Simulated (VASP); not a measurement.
Runs of VASP 6.6.1 on AlFe. The structure is that of space group Pm-3m (No. 221), or close to it. The cells are those of the table. 

```tsv
task	level	potentials or basis	cell	k mesh	cutoff (eV)	grid for exact exchange (PRECFOCK)	share of exact exchange	screening parameter	gap on the mesh (eV)	pressure (GPa)	moment (μB)
single point	PBEsol	VASP PAW PBE potentials, release 64 (Fe, Al)	a = 2.821 Å, 2 atoms	9 × 9 × 9	520	-	-	-	none	5.2	0.57
single point	PBEsol+D4	VASP PAW PBE potentials, release 64 (Fe, Al)	a = 2.829 Å, 2 atoms	9 × 9 × 9	520	-	-	-	none	0.2	0.58
single point	RPBE+D3(BJ)	VASP PAW PBE potentials, release 64 (Fe, Al)	a = 2.749 Å, 2 atoms	9 × 9 × 9	520	-	-	-	none	-0.2	0.50
single point	PBEsol	VASP PAW PBE potentials, release 64 (Fe, Al)	a = 2.729 Å, 2 atoms	9 × 9 × 9	520	-	-	-	none	(a)	0.38
single point	HSE06	VASP PAW PBE potentials, release 64 (Fe_sv, Al)	a = 2.910 Å, 2 atoms	5 × 5 × 5	510	Normal	0.25	0.2079 1/Å	none	(c)	0.96
relaxation of cell and atoms	PBEsol	VASP PAW PBE potentials, release 64 (Fe, Al)	relaxed to 2 GPa from a = 2.910 Å, 2 atoms	9 × 9 × 9	600	-	-	-	none	1.9	(b)
single point	PBEsol-based global hybrid with 25 % exact exchange	VASP PAW PBE potentials, release 64 (Fe_sv, Al)	a = 2.822 Å, 2 atoms	5 × 5 × 5	510	Normal	0.25	-	none	(d)	0.87
relaxation of cell and atoms	PBEsol	VASP PAW PBE potentials, release 64 (Fe, Al)	relaxed to 5 GPa from a = 2.910 Å, 2 atoms	9 × 9 × 9	600	-	-	-	none	4.9	0.57
```

Alike in all rows: spin collinear, ferromagnetic start; smearing fermi-dirac 0.05 eV.

Question: Fill in the values left out.

Answer: (a) 30.5; (b) 0.59; (c) -12.8; (d) -2.1.

Caveats: some runs use coarse meshes; the PAW data sets were made with another functional, which shifts forces and pressure a little; the cell stands under pressure (at least some runs); the cell is relaxed towards a set pressure, so the run minimises the enthalpy, not the energy (at least some runs); the dispersion term is far too large for a dense solid, which distorts pressure and volume (at least some runs).

A gap of «none» marks levels without a gap at the run's occupations.

The runs don't all hold the same shells in valence.

Time and hardware: 8 timed runs behind this (inputs of 2 atoms) took 9.1 s to 39 min of wall time each (median 18 s), on one MPI rank of various AMD EPYC and Intel Xeon processors. For example: PBEsol single point (2 runs), 9.1 to 10 s each; PBEsol+D4 single point, 9.6 s; RPBE+D3(BJ) single point, 18 s; PBEsol cell relaxation (2 runs), 19 to 23 s each; HSE06 single point, 39 min. Launch command: `mpirun -np 1 vasp_std > vasp.out`. The times give a sense of scale, and aren't a controlled comparison. The hosts were shared, so the times are rough.
